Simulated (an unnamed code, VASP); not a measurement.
Rb in VASP and in the unnamed code

```
Rb
1.0
    -2.80600    2.82705    2.82705
     2.80600   -2.78496    2.78496
     2.80600    2.78496   -2.78496
Rb
1
Direct
  0.00000 0.00000 0.00000
```

Change from the starting cell: strain +0.0150 x Voigt [0, 0, 0, 1, 0, 0], atoms carried along.

Alike in both runs: task single point; functional PBE; k mesh 12 × 12 × 12; occupations gaussian, width 0.15 eV; no spin polarisation.

|  | VASP | unnamed code |
| --- | --- | --- |
| version | VASP 6.6.1 | unnamed code |
| potentials or method | VASP PAW PBE potentials, release 64 (Rb_sv) | scalar-relativistic, plane waves, PAW |
| plane-wave cutoff (eV) | 520 | 420 |
| valence electrons in the cell | 9 | 9 |

|  | VASP | unnamed code | unnamed code less VASP |
| --- | --- | --- | --- |
| gap on the k mesh at the Fermi level (eV) | none | none | - |
| pressure (GPa) | 0.1 | 0.1 | 0.00 |

A gap of «none» marks a metal or a gap that the smearing closes. With one functional, cell and mesh, what is left measures potentials, basis and numerics.

Run times:

- unnamed code: 18 s of wall time on 1 thread of an Arm Neoverse V1, started by `dft run input.yaml --threads 1 --pin off --max-ram 2560MiB --backend cpu --events-out ev --progress --plain --runs-dir out`.

Each time is that of a single run on a host shared with other jobs, which can slow it. A time includes anything else that the run computed. The unnamed code was a development build.
